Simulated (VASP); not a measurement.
Set up this calculation in VASP 6.6.1, as the native input.

| Property | Result |
| --- | --- |
| Task | single point |
| Functional | PBE |
| Potentials or basis | VASP PAW PBE potentials, release 64 (Ir_sv_GW, Pt_sv_GW) |
| Cutoff | 570 eV |
| k mesh | 6 × 6 × 5 |
| Occupations | gaussian, width 0.2 eV |
| Spin | no spin polarisation |
| Dipole correction | no |
| Further INCAR settings | ALGO = Normal; EDIFF = 1e-06; NBANDS = 34 |

The structure of IrPt2 lies in POSCAR:

```
IrPt2
1.0
    4.4963293988     -0.0000000033      0.0000000000
   -2.2481646966      3.8939354848      0.0000000000
    0.0000000000      0.0000000000      2.6837042581
Ir Pt
1 2
Direct
    0.0000000000      0.0000000000      0.5000000000
    0.3333333333      0.6666666667      0.0000000000
    0.6666666667      0.3333333333      0.0000000000
```

The cell was generated, and may not be a known phase.

One way to write it, as run:

INCAR

```
  PREC = Accurate
  ENCUT = 570
  EDIFF = 1E-6
  ISMEAR = 0
  SIGMA = 0.2
  LREAL = F
  LASPH = T
  NELM = 120
  ALGO = Normal
  ISIF = 2
  LWAVE = F
  LCHARG = F
  GGA = PE
  NBANDS = 34
  GGA_COMPAT = F
```

KPOINTS

```
Automatic mesh
0
Gamma
  6 6 5
```

Potentials or basis: VASP PAW PBE potentials, release 64 (Ir_sv_GW, Pt_sv_GW).

Command:

```sh
$ cat potpaw_PBE.64/Ir_sv_GW/POTCAR potpaw_PBE.64/Pt_sv_GW/POTCAR > POTCAR
$ mpirun -np 1 vasp_std > vasp.out
```

It gave:

- Pressure: -1.3 GPa
- Band gap on the k mesh: zero (an odd number of electrons rules out a gap without spin polarisation)

Caveat: the k points lie up to 0.47 Å⁻¹ apart, too coarse for converged energies and pressures of a metal; spin-orbit coupling is left out, which moves the levels of the heavy elements.

Wall time 44 s on 1 thread of AMD EPYC 7R13 Processor (Zen 3) (shared host), peak memory 0.17 GiB.
